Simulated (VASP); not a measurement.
Here is a VASP 6.6.1 calculation.

Contents of INCAR:

```
  ALGO = Normal
  EDIFF = 1E-6
  ENCUT = 500
  GGA = PS
  GGA_COMPAT = False
  ISIF = 2
  ISMEAR = -1
  LASPH = True
  LCHARG = False
  LREAL = False
  LWAVE = False
  NBANDS = 11
  NELM = 120
  PREC = Accurate
  SIGMA = 0.1
```

The input KPOINTS:

```
k-points
0
Gamma
  6 6 6
```

Contents of POSCAR:

```
Ba
1.0
    4.2324123118     -0.0000000234     -0.0000000406
   -1.4108040818      3.9903566031     -0.0000000406
   -1.4108040818     -1.9951782430      3.4557502223
Ba
1
Direct
    0.0000000000      0.0000000000      0.0000000000
```

Potentials or basis: VASP PAW PBE potentials, release 64 (Ba_sv).

The run is started by

```sh
$ cat potpaw_PBE.64/Ba_sv/POTCAR > POTCAR
$ mpirun -np 1 vasp_std > vasp.out
```

Predict the band gap on the k mesh.

zero (bands 5 and 6 overlap by 0.73 eV).

Predict the pressure.

0.1 GPa.

Caveat: the PAW data sets were made with another functional, which shifts forces and pressure a little; spin-orbit coupling is left out, which moves the levels of the heavy elements.

Cost: the PBEsol single point behind this took 8.5 s of wall time on one MPI rank of Intel Xeon 8481C. The host was shared with other jobs, which can slow a run.
